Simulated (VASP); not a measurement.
# Sn3Te2 (Pm-3m) in VASP: single point with PBE

Aim: the single point of Sn3Te2 with PBE.

Everything below comes from runs of VASP 6.6.1. Logs are shortened: lines on timing, memory, paths and dates and some standing lists are left out, and cuts for length are marked.

## (1) The cell of the first run

The structure is cubic, space group Pm-3m (No. 221). Conventional cell: a = 5.812 Å, b = 5.812 Å, c = 5.812 Å, α = 90.00°, β = 90.00°, γ = 90.00°. Sn (site symmetry 4/mmm) has 2 Te at 2.91 Å within 3.8 Å. Within 3.8 Å of Te (site symmetry m-3m) lie 6 Sn at 2.91 Å. Te (site symmetry m-3m) has 12 Sn at 4.11 Å and 8 Te at 5.03 Å within 5.4 Å.

The cell was generated, and may not be a known phase.

## (2) Single point, PBE

The input, INCAR:

```
PREC = Accurate
ENCUT = 500
EDIFF = 1E-6
ISMEAR = 0
SIGMA = 0.2
LREAL = False
LASPH = True
NELM = 120
ALGO = Normal
ISIF = 2
LWAVE = False
LCHARG = True
GGA = PE
LELF = True
LVHAR = True
NBANDS = 35
GGA_COMPAT = False
```

The input, KPOINTS:

```
Automatic mesh
0
Gamma
  3 3 3
```

The input, POSCAR:

```
Sn3Te2
1.0
    5.8119203224      0.0000000000      0.0000000000
    0.0000000000      5.8119203224      0.0000000000
    0.0000000000      0.0000000000      5.8119203224
Sn Te
3 2
Direct
    0.0000000000      0.5000000000      0.5000000000
    0.5000000000      0.0000000000      0.5000000000
    0.5000000000      0.5000000000      0.0000000000
    0.5000000000      0.5000000000      0.5000000000
    0.0000000000      0.0000000000      0.0000000000
```

Potentials or basis: VASP PAW PBE potentials, release 64 (Sn_d, Te).

On the command line:

```sh
> cat potpaw_PBE.64/Sn_d/POTCAR potpaw_PBE.64/Te/POTCAR > POTCAR
> mpirun -np 1 vasp_std > vasp.out
```

OUTCAR:

```text
PREC = Accurate
   ENCUT = 500
   EDIFF = 1E-6
   ISMEAR = 0
   LREAL = False
   LASPH = True
   NELM = 120
   ISIF = 2
   GGA = PE

 ion  position               nearest neighbor table
   1  0.000  0.500  0.500-   4 2.91   4 2.91
   2  0.500  0.000  0.500-   4 2.91   4 2.91
   3  0.500  0.500  0.000-   4 2.91   4 2.91
   4  0.500  0.500  0.500-   1 2.91   2 2.91   3 2.91   3 2.91   2 2.91   1 2.91
   5  0.000  0.000  0.000-

  LATTYP: Found a simple cubic cell.
 ALAT       =     5.8119203224

  Lattice vectors:

 A1 = (   5.8119203224,   0.0000000000,   0.0000000000)
 A2 = (   0.0000000000,   5.8119203224,   0.0000000000)
 A3 = (   0.0000000000,   0.0000000000,   5.8119203224)

Analysis of symmetry for initial positions (statically):
=====================================================================
 Subroutine PRICEL returns:
 Original cell was already a primitive cell.

 Routine SETGRP: Setting up the symmetry group for a
 simple cubic supercell.

 Subroutine GETGRP returns: Found 48 space group operations
 (whereof 48 operations were pure point group operations)
 out of a pool of 48 trial point group operations.

The static configuration has the point symmetry O_h .

Analysis of symmetry for dynamics (positions and initial velocities):
=====================================================================
 Subroutine PRICEL returns:
 Original cell was already a primitive cell.

 Routine SETGRP: Setting up the symmetry group for a
 simple cubic supercell.

 Subroutine GETGRP returns: Found 48 space group operations
 (whereof 48 operations were pure point group operations)
 out of a pool of 48 trial point group operations.

The dynamic configuration has the point symmetry O_h .

 Subroutine INISYM returns: Found 48 space group operations
 (whereof 48 operations are pure point group operations),
 and found     1 'primitive' translations

----------------------------------------------------------------------------------------

                                     Primitive cell

  volume of cell :     196.3175

  direct lattice vectors                    reciprocal lattice vectors
     5.811920322  0.000000000  0.000000000     0.172060170  0.000000000  0.000000000
     0.000000000  5.811920322  0.000000000     0.000000000  0.172060170  0.000000000
     0.000000000  0.000000000  5.811920322     0.000000000  0.000000000  0.172060170

  length of vectors
     5.811920322  5.811920322  5.811920322     0.172060170  0.172060170  0.172060170

  position of ions in fractional coordinates (direct lattice)
     0.000000000  0.500000000  0.500000000
     0.500000000  0.000000000  0.500000000
     0.500000000  0.500000000  0.000000000
     0.500000000  0.500000000  0.500000000
     0.000000000  0.000000000  0.000000000

  ion indices of the primitive-cell ions
   primitive index   ion index
                 1           1
                 2           2
                 3           3
                 4           4
                 5           5

----------------------------------------------------------------------------------------

 KPOINTS: Automatic mesh

Automatic generation of k-mesh.
 Grid dimensions read from file:
 generate k-points for:    3    3    3

 Generating k-lattice:

  Cartesian coordinates                     Fractional coordinates (reciprocal lattice)
     0.057353390  0.000000000  0.000000000     0.333333333  0.000000000  0.000000000
     0.000000000  0.057353390  0.000000000     0.000000000  0.333333333  0.000000000
     0.000000000  0.000000000  0.057353390     0.000000000  0.000000000  0.333333333

  Length of vectors
     0.057353390  0.057353390  0.057353390

  Shift w.r.t. Gamma in fractional coordinates (k-lattice)
     0.000000000  0.000000000  0.000000000

 Subroutine IBZKPT returns following result:
 ===========================================

 Found      4 irreducible k-points:

 Following reciprocal coordinates:
            Coordinates               Weight
  0.000000  0.000000  0.000000      1.000000
  0.333333  0.000000  0.000000      6.000000
  0.333333  0.333333  0.000000     12.000000
  0.333333  0.333333  0.333333      8.000000
   k-points           NKPTS =      4   k-points in BZ     NKDIM =      4   number of bands    NBANDS=     35
   number of dos      NEDOS =    301   number of ions     NIONS =      5
   total plane-waves  NPLWV =  74088
   dimension x,y,z NGX =    42 NGY =   42 NGZ =   42
   dimension x,y,z NGXF=    84 NGYF=   84 NGZF=   84
   ions per type =               3   2
   NGX,Y,Z   is equivalent  to a cutoff of  12.01, 12.01, 12.01 a.u.
   NGXF,Y,Z  is equivalent  to a cutoff of  24.03, 24.03, 24.03 a.u.
 SYSTEM =  unknown system
   PREC   = accura    normal or accurate (medium, high low for compatibility)
   ISTART =      0    job   : 0-new  1-cont  2-samecut
   ICHARG =      2    charge: 1-file 2-atom 10-const
   ISPIN  =      1    spin polarized calculation?
   LNONCOLLINEAR =      F non collinear calculations
   LSORBIT =      F    spin-orbit coupling
   LASPH  =      T    aspherical Exc in radial PAW
   ENCUT  =  500.0 eV  36.75 Ry    6.06 a.u.  10.60 10.60 10.60*2*pi/ulx,y,z
   NELM   =    120;   NELMIN=  2; NELMDL= -5     # of ELM steps
   EDIFF  = 0.1E-05   stopping-criterion for ELM
   LREAL  =      F    real-space projection
[... 7 lines left out ...]
   TEBEG  =    0.0;   TEEND  =   0.0 temperature during run
   PSTRESS=    0.0 pullay stress
   NELECT =      54.0000    total number of electrons
   NUPDOWN=      -1.0000    fix difference up-down
   EMIN   =  10.00;   EMAX   =-10.00  energy-range for DOS
   EFERMI =   0.00;   METHOD = LEGACY
   ISMEAR =     0;   SIGMA  =   0.20  broadening in eV -4-tet -1-fermi 0-gaus
   EFERMI_NEDOS =   21; number of points for ismear=-14 and -15
   IALGO  =     38    algorithm
   IMIX   =      4    mixing-type and parameters
     AMIX     =   0.40;   BMIX     =  1.00
     AMIX_MAG =   1.60;   BMIX_MAG =  1.00
  volume/ion in A,a.u.               =      39.26       264.96
  Fermi-wavevector in a.u.,A,eV,Ry     =   1.064682  2.011957 15.422843  1.133547
  Thomas-Fermi vector in A             =   2.200208
   LORBIT       =      0    0 simple, 1 ext, 2 COOP (PROOUT), +10 PAW based schemes
   GGA     = PE    functional components
   LHFCALC =     F    Hartree Fock is set to
   AEXX    =    0.0000 exact exchange contribution
   IVDW    =     0    specifies the selected vdW correction
   LEPSILON=     F    determine dielectric tensor
   LRPA    =     F    only Hartree local field effects (RPA)
 non-spin polarized calculation
 Gauss-broadening in eV      SIGMA  =   0.20
  energy-cutoff  :      500.00
  volume of cell :      196.32
 maximum number of plane-waves:      5017
 NGX is ok and might be reduce to    42

 number of electron      53.9999968 magnetization

 Free energy of the ion-electron system (eV)
  ---------------------------------------------------
  ext. energy  EPLUGINS =         0.00000000
  ---------------------------------------------------
  free energy    TOTEN  =       -15.57531470 eV

  energy without entropy =      -15.49511211  energy(sigma->0) =      -15.53521340

 E-fermi :   4.6017     XC(G=0):  -8.5269

 val. band max:        4.5273574873   @ k =   0.3333   0.3333   0.3333
 cond. band min:       4.8040763292   @ k =   0.3333   0.0000   0.0000
 fundamental gap:      0.2767188419
 Fermi energy:         4.6016552420

 k-point     1 :       0.0000    0.0000    0.0000
  band No.  band energies     occupation
      1     -17.4285      2.00000
      2     -17.3848      2.00000
      3     -17.3848      2.00000
      4     -17.3778      2.00000
      5     -17.3778      2.00000
      6     -17.3778      2.00000
[... 27 lines left out ...]
     34       8.2822      0.00000
     35       8.2822      0.00000

 k-point     2 :       0.3333    0.0000    0.0000
  band No.  band energies     occupation
      1     -17.4161      2.00000
      2     -17.3847      2.00000
      3     -17.3817      2.00000
      4     -17.3816      2.00000
      5     -17.3763      2.00000
      6     -17.3761      2.00000
[... 27 lines left out ...]
     34       8.5847      0.00000
     35       9.8215      0.00000

 k-point     3 :       0.3333    0.3333    0.0000
  band No.  band energies     occupation
      1     -17.4057      2.00000
      2     -17.3847      2.00000
      3     -17.3829      2.00000
      4     -17.3828      2.00000
      5     -17.3784      2.00000
      6     -17.3777      2.00000
[... 27 lines left out ...]
     34       7.4905      0.00000
     35       9.7755      0.00000

 k-point     4 :       0.3333    0.3333    0.3333
  band No.  band energies     occupation
      1     -17.3996      2.00000
      2     -17.3859      2.00000
      3     -17.3859      2.00000
      4     -17.3829      2.00000
      5     -17.3829      2.00000
      6     -17.3797      2.00000
[... 27 lines left out ...]
     34       7.2585      0.00000
     35       7.7638      0.00000

------------------------ aborting loop because EDIFF is reached ----------------------------------------

  FORCE on cell =-STRESS in cart. coord.  units (eV):
  Direction    XX          YY          ZZ          XY          YZ          ZX
  --------------------------------------------------------------------------------------
  -------------------------------------------------------------------------------------
  Total        0.4241608      0.4241608      0.4241608     -0.0000000      0.0000000      0.0000000
  in kB        3.4616419      3.4616419      3.4616419     -0.0000000      0.0000000      0.0000000
  external PRESSURE =       3.4616419 kB  Pullay stress =       0.0000000 kB

 VOLUME and BASIS-vectors are now :
 -----------------------------------------------------------------------------
  energy-cutoff  :      500.00
  volume of cell :      196.32
      direct lattice vectors                 reciprocal lattice vectors
     5.811920322  0.000000000  0.000000000     0.172060170  0.000000000  0.000000000
     0.000000000  5.811920322  0.000000000     0.000000000  0.172060170  0.000000000
     0.000000000  0.000000000  5.811920322     0.000000000  0.000000000  0.172060170

 POSITION                                       TOTAL-FORCE (eV/Angst)
 -----------------------------------------------------------------------------------
      0.00000      2.90596      2.90596         0.000000      0.000000      0.000000
      2.90596      0.00000      2.90596         0.000000      0.000000      0.000000
      2.90596      2.90596      0.00000         0.000000      0.000000      0.000000
      2.90596      2.90596      2.90596         0.000000      0.000000      0.000000
      0.00000      0.00000      0.00000         0.000000      0.000000      0.000000
 -----------------------------------------------------------------------------------
    total drift:                                0.000000     -0.000000     -0.000000

  FREE ENERGIE OF THE ION-ELECTRON SYSTEM (eV)
  ---------------------------------------------------
  free  energy   TOTEN  =       -15.5753146979 eV

  energy  without entropy=      -15.4951121057  energy(sigma->0) =      -15.53521340
```

Wall time 25 s (1 thread of Intel Xeon 8481C, shared host); peak memory 0.25 GiB.

Results:

```yaml
Free_energy: -15.5753 eV
Pressure: 0.3 GPa
Band_gap_on_the_k_mesh: zero (bands 27 and 28 overlap by 0.94 eV)
```

Levels at points of the mesh, in eV from the Fermi level:
| k point | band 23 | band 24 | band 25 | band 26 | band 27 | band 28 | band 29 | band 30 |
| --- | --- | --- | --- | --- | --- | --- | --- | --- |
| (0.00, 0.00, 0.00) | -5.20 | -1.69 | -1.69 | -1.69 | 0.85 | 0.85 | 0.85 | 1.94 |

Caveat: the k points lie up to 0.36 Å⁻¹ apart, too coarse for converged energies and pressures of a metal; spin-orbit coupling is left out, which moves the levels of the heavy elements.

The gap in the log of VASP goes by the Fermi energy; the results here count the filled bands.